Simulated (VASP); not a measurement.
# HgH4S in VASP: single point with PBE

Aim: the single point of HgH4S with PBE.

All numbers are computed with VASP 6.6.1; they aren't measurements. Logs are shortened: lines on timing, memory, paths and dates and some standing lists are left out, and cuts for length are marked.

## 1. The cell of the first run

The cell holds a molecule in a box, 6 atoms: a = 12.960 Å, b = 12.690 Å, c = 10.950 Å, α = 90.00°, β = 90.00°, γ = 90.00°.

## 2. Single point, PBE, non-collinear spin, zero start, spin-orbit coupling

File INCAR:

```
SYSTEM = HgH4S
PREC     = Accurate       ! precision mode
ENCUT    = 410            ! plane-wave cutoff, eV
EDIFF    = 1E-6           ! SCF threshold, eV
ISMEAR   = 0              ! smearing method
SIGMA    = 0.01           ! smearing width, eV
LREAL    = .FALSE.        ! projectors in reciprocal space
LASPH    = .TRUE.         ! aspherical terms in the spheres
NELM     = 200            ! most SCF steps
ALGO     = Normal         ! electronic algorithm
ISIF     = 2              ! what is computed and relaxed
LWAVE    = .FALSE.        ! write WAVECAR
LCHARG   = .TRUE.         ! write CHGCAR
MAGMOM   = 0 0 0 0 0 0 0 0 0 0 0 0 0 0 0 0 0 0 ! initial moments
LORBIT   = 11             ! projections on sites
LSORBIT  = .TRUE.         ! spin-orbit coupling
GGA_COMPAT= .FALSE.      
LORBMOM  = .TRUE.       
GGA      = PE             ! functional
LVHAR    = .TRUE.       
NBANDS   = 46             ! bands
NELMDL   = -8
```

File KPOINTS:

```
regular mesh
0
G
  1 1 1
  0 0 0
```

File POSCAR:

```
HgH4S
1.0
   12.9600000000      0.0000000000      0.0000000000
    0.0000000000     12.6900000000      0.0000000000
    0.0000000000      0.0000000000     10.9500000000
Hg H S
1 4 1
Direct
    0.5330987700      0.5926958200      0.4998703200
    0.6529081800      0.5450528000      0.4998703200
    0.4147175900      0.6450985000      0.4998703200
    0.3472222200      0.3997131600      0.5887817400
    0.3472222200      0.3997131600      0.4109589000
    0.4059560200      0.3546099300      0.4998703200
```

Potentials or basis: VASP PAW PBE potentials, release 64 (Hg_sv_GW, H, S).

The run is started by

```sh
$ cat potpaw_PBE.64/Hg_sv_GW/POTCAR potpaw_PBE.64/H/POTCAR potpaw_PBE.64/S/POTCAR > POTCAR
$ mpirun -np 1 vasp_ncl > vasp.out
```

OUTCAR:

```text
SYSTEM = HgH4S
   PREC = Accurate
   ENCUT = 410
   EDIFF = 1E-6
   ISMEAR = 0
   LREAL = .FALSE.
   LASPH = .TRUE.
   NELM = 200
   ISIF = 2
   LORBIT = 11
   LSORBIT = .TRUE.
   GGA = PE
   NELMDL = -8

 ion  position               nearest neighbor table
   1  0.533  0.593  0.500-   2 1.67   3 1.67
   2  0.653  0.545  0.500-   1 1.67
   3  0.415  0.645  0.500-   1 1.67
   4  0.347  0.400  0.589-   6 1.36
   5  0.347  0.400  0.411-   6 1.36
   6  0.406  0.355  0.500-   4 1.36   5 1.36

  LATTYP: Found a simple orthorhombic cell.
 ALAT       =    10.9500000000
 B/A-ratio  =     1.1589041096
 C/A-ratio  =     1.1835616438

  Lattice vectors:

 A1 = (   0.0000000000,   0.0000000000, -10.9500000000)
 A2 = (   0.0000000000,  12.6900000000,   0.0000000000)
 A3 = (  12.9600000000,   0.0000000000,   0.0000000000)

Analysis of symmetry for initial positions (statically):
=====================================================================
 Subroutine PRICEL returns:
 Original cell was already a primitive cell.

 Routine SETGRP: Setting up the symmetry group for a
 simple orthorhombic supercell.

 Subroutine GETGRP returns: Found  2 space group operations
 (whereof  1 operations were pure point group operations)
 out of a pool of  8 trial point group operations.

The static configuration has the point symmetry C_1 .
 The point group associated with its full space group is C_1h.

Analysis of symmetry for dynamics (positions and initial velocities):
=====================================================================
 Subroutine PRICEL returns:
 Original cell was already a primitive cell.

 Routine SETGRP: Setting up the symmetry group for a
 simple orthorhombic supercell.

 Subroutine GETGRP returns: Found  2 space group operations
 (whereof  1 operations were pure point group operations)
 out of a pool of  8 trial point group operations.

The dynamic configuration has the point symmetry C_1 .
 The point group associated with its full space group is C_1h.

Analysis of structural, dynamic, and magnetic symmetry:
=====================================================================
 Subroutine PRICEL returns:
 Original cell was already a primitive cell.

 Routine SETGRP: Setting up the symmetry group for a
 simple orthorhombic supercell.

 Subroutine GETGRP returns: Found  2 space group operations
 (whereof  1 operations were pure point group operations)
 out of a pool of  8 trial point group operations.

The overall configuration has the point symmetry C_1 .
 The point group associated with its full space group is C_1h.

 Subroutine INISYM returns: Found  2 space group operations
 (whereof  1 operations are pure point group operations),
 and found     1 'primitive' translations

----------------------------------------------------------------------------------------

                                     Primitive cell

  volume of cell :    1800.8633

  direct lattice vectors                    reciprocal lattice vectors
    12.960000000  0.000000000  0.000000000     0.077160494  0.000000000  0.000000000
     0.000000000 12.690000000  0.000000000     0.000000000  0.078802206  0.000000000
     0.000000000  0.000000000 10.950000000     0.000000000  0.000000000  0.091324201

  length of vectors
    12.960000000 12.690000000 10.950000000     0.077160494  0.078802206  0.091324201

  position of ions in fractional coordinates (direct lattice)
[... 129 lines left out ...]
      4     -78.8088      1.00000
      5     -62.3616      1.00000
      6     -62.3616      1.00000
[... 34 lines left out ...]
     41       0.4685      0.00000
     42       0.4685      0.00000
 [bands above 42 left out]

------------------------ aborting loop because EDIFF is reached ----------------------------------------

  FORCE on cell =-STRESS in cart. coord.  units (eV):
  Direction    XX          YY          ZZ          XY          YZ          ZX
  --------------------------------------------------------------------------------------
  -------------------------------------------------------------------------------------
  Total       -2.2350844     -1.5047553     -1.7397939      0.4934347      0.0000000      0.0000000
  in kB       -1.9884916     -1.3387384     -1.5478457      0.4389950      0.0000000      0.0000000
  external PRESSURE =      -1.6250252 kB  Pullay stress =       0.0000000 kB

 VOLUME and BASIS-vectors are now :
 -----------------------------------------------------------------------------
  energy-cutoff  :      410.00
  volume of cell :     1800.86
      direct lattice vectors                 reciprocal lattice vectors
    12.960000000  0.000000000  0.000000000     0.077160494  0.000000000  0.000000000
     0.000000000 12.690000000  0.000000000     0.000000000  0.078802206  0.000000000
     0.000000000  0.000000000 10.950000000     0.000000000  0.000000000  0.091324201

 POSITION                                       TOTAL-FORCE (eV/Angst)
 -----------------------------------------------------------------------------------
      6.90896      7.52131      5.47358        -0.003260      0.047988      0.000000
      8.46169      6.91672      5.47358        -0.206641      0.071834      0.000000
      5.37474      8.18630      5.47358         0.222431     -0.091432      0.000000
      4.50000      5.07236      6.44716         0.156331     -0.126443     -0.208147
      4.50000      5.07236      4.50000         0.156331     -0.126443      0.208147
      5.26119      4.50000      5.47358        -0.325191      0.224496      0.000000
 -----------------------------------------------------------------------------------
    total drift:                               -0.000246      0.002010     -0.000023

  FREE ENERGIE OF THE ION-ELECTRON SYSTEM (eV)
  ---------------------------------------------------
  free  energy   TOTEN  =       -20.8405977657 eV

  energy  without entropy=      -20.8405977657  energy(sigma->0) =      -20.84059777

 orbital moment (x)

 # of ion     p       d       f       tot
 ------------------------------------------------
  1         0.000   0.000   0.000   0.000
  2         0.000   0.000   0.000   0.000
  3         0.000   0.000   0.000   0.000
  4        -0.000   0.000   0.000  -0.000
  5         0.000   0.000   0.000   0.000
  6         0.000   0.000   0.000   0.000
 ------------------------------------------------
            0.000   0.000   0.000   0.000

 orbital moment (y)

 # of ion     p       d       f       tot
 ------------------------------------------------
  1         0.000   0.000   0.000   0.000
  2         0.000   0.000   0.000   0.000
  3         0.000   0.000   0.000   0.000
  4        -0.000   0.000   0.000  -0.000
  5         0.000   0.000   0.000   0.000
  6         0.000   0.000   0.000   0.000
 ------------------------------------------------
            0.000   0.000   0.000   0.000

 orbital moment (z)

 # of ion     p       d       f       tot
 ------------------------------------------------
  1         0.000   0.000   0.000   0.000
  2         0.000   0.000   0.000   0.000
  3         0.000   0.000   0.000   0.000
  4        -0.000   0.000   0.000  -0.000
  5        -0.000   0.000   0.000  -0.000
  6        -0.000   0.000   0.000  -0.000
 ------------------------------------------------
           -0.000   0.000   0.000  -0.000

 Spin-Orbit-Coupling matrix elements

 Ion:    1  E_soc:     -7.3476770
 l=   1
     0.0000000    -1.1058728    -1.1270694
    -1.1058728     0.0000000    -1.1243238
    -1.1270694    -1.1243238     0.0000000
 l=   2
     0.0000000    -0.0210253     0.0000000    -0.0210641    -0.0872768
    -0.0210253     0.0000000    -0.0611521    -0.0203411    -0.0199278
     0.0000000    -0.0611521     0.0000000    -0.0635882     0.0000000
    -0.0210641    -0.0203411    -0.0635882     0.0000000    -0.0221926
    -0.0872768    -0.0199278     0.0000000    -0.0221926     0.0000000
 l=   3
     0.0000000    -0.0000004     0.0000000     0.0000000     0.0000000    -0.0000002    -0.0000023
    -0.0000004     0.0000000    -0.0000002     0.0000000    -0.0000002     0.0000000     0.0000001
     0.0000000    -0.0000002     0.0000000    -0.0000001    -0.0000000     0.0000001     0.0000000
     0.0000000     0.0000000    -0.0000001     0.0000000    -0.0000005     0.0000000     0.0000000
[... 89 lines left out ...]
 l=   2
     0.0000000     0.0000000     0.0000000     0.0000000     0.0000000
     0.0000000     0.0000000     0.0000000     0.0000000     0.0000000
     0.0000000     0.0000000     0.0000000     0.0000000     0.0000000
     0.0000000     0.0000000     0.0000000     0.0000000     0.0000000
     0.0000000     0.0000000     0.0000000     0.0000000     0.0000000
 l=   3
     0.0000000     0.0000000     0.0000000     0.0000000     0.0000000     0.0000000     0.0000000
     0.0000000     0.0000000     0.0000000     0.0000000     0.0000000     0.0000000     0.0000000
     0.0000000     0.0000000     0.0000000     0.0000000     0.0000000     0.0000000     0.0000000
     0.0000000     0.0000000     0.0000000     0.0000000     0.0000000     0.0000000     0.0000000
     0.0000000     0.0000000     0.0000000     0.0000000     0.0000000     0.0000000     0.0000000
     0.0000000     0.0000000     0.0000000     0.0000000     0.0000000     0.0000000     0.0000000
     0.0000000     0.0000000     0.0000000     0.0000000     0.0000000     0.0000000     0.0000000

 total charge

# of ion       s       p       d       f       tot
--------------------------------------------------
    1        2.658   6.473   8.834   0.016  17.982
    2        0.521   0.014   0.000   0.000   0.534
    3        0.521   0.013   0.000   0.000   0.534
    4        0.552   0.034   0.000   0.000   0.586
    5        0.552   0.034   0.000   0.000   0.586
    6        1.337   2.426   0.000   0.000   3.764
--------------------------------------------------
tot          6.142   8.993   8.834   0.016  23.986

 magnetization (x)

# of ion       s       p       d       f       tot
--------------------------------------------------
    1        0.000   0.000   0.000   0.000   0.000
    2        0.000   0.000   0.000   0.000   0.000
    3        0.000   0.000   0.000   0.000   0.000
    4       -0.000  -0.000   0.000   0.000  -0.000
    5        0.000   0.000   0.000   0.000   0.000
    6        0.000   0.000   0.000   0.000   0.000
--------------------------------------------------
tot          0.000   0.000   0.000   0.000   0.000

 magnetization (y)

# of ion       s       p       d       f       tot
--------------------------------------------------
    1        0.000   0.000   0.000   0.000   0.000
    2        0.000   0.000   0.000   0.000   0.000
    3        0.000   0.000   0.000   0.000   0.000
    4        0.000  -0.000   0.000   0.000   0.000
    5       -0.000   0.000   0.000   0.000  -0.000
    6        0.000   0.000   0.000   0.000   0.000
--------------------------------------------------
tot          0.000   0.000   0.000   0.000   0.000

 magnetization (z)

# of ion       s       p       d       f       tot
--------------------------------------------------
    1       -0.000  -0.000   0.000  -0.000   0.000
    2        0.000   0.000   0.000   0.000   0.000
    3       -0.000  -0.000   0.000   0.000  -0.000
    4       -0.000  -0.000   0.000   0.000  -0.000
    5       -0.000  -0.000   0.000   0.000  -0.000
    6        0.000   0.000   0.000   0.000   0.000
--------------------------------------------------
tot         -0.000   0.000   0.000  -0.000   0.000
```

Wall time 11 min (1 thread of Intel Xeon 6975P-C (Granite Rapids), shared host); peak memory 2.9 GiB.

What came out:

| Item | Value |
| --- | --- |
| Free energy | -20.8406 eV |
| Largest force | 0.395 eV/Å |
| Net moment | 0.00 μB per cell |
| Valence electrons inside the program's atomic spheres | Hg 17.98; H 0.53, 0.59 (each value once); S 3.76 |

Forces on the atoms (eV/Å):
```
Hg  -0.003  0.048  0.000
H   -0.207  0.072  0.000
H    0.222 -0.091  0.000
H    0.156 -0.126 -0.208
H    0.156 -0.126  0.208
S   -0.325  0.224  0.000
```

Moments on the atoms (μB; x, y, z):
```
Hg  0.00 0.00 0.00
H   0.00 0.00 0.00
H   0.00 0.00 0.00
H   0.00 0.00 0.00
H   0.00 0.00 0.00
S   0.00 0.00 0.00
```
